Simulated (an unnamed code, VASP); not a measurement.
# One calculation of GaAs, two programs

```
Ga As
1.0
     0.00000    2.83309    2.83309
     2.83309    0.00000    2.83309
     2.83309    2.83309    0.00000
Ga As
1 1
Direct
  0.00000 0.00000 0.00000
  0.25000 0.25000 0.25000
```

Alike in both runs: task single point; functional PBE; k mesh 8 × 8 × 8; occupations fermi-dirac, width 0.02 eV; non-collinear spin, spin-orbit coupling.

|  | VASP | unnamed code |
| --- | --- | --- |
| version | VASP 6.6.1 | unnamed code |
| potentials or method | VASP PAW PBE potentials, release 64 (Ga_d, As) | plane waves, PAW |
| plane-wave cutoff (eV) | 520 | 420 |
| valence electrons in the cell | 18 | 28 |

```tsv
	VASP	unnamed code	unnamed code less VASP
pressure (GPa)	2.9	2.8	-0.17
```

VASP's potentials hold 18 valence electrons a cell and the unnamed code's 28, so a difference there can come from the potentials and not from the codes.

Cost of the runs:

- unnamed code: 7.7 s of wall time on 2 threads of an Arm Neoverse V1, started by `dft run input.yaml --threads 2 --pin off --max-ram 2211MiB --backend cpu --events-out ev --progress --plain --runs-dir out`.

Each time is that of a single run on a shared host, so it is rough. A run may also have computed things that aren't shown. The unnamed code was a development build.
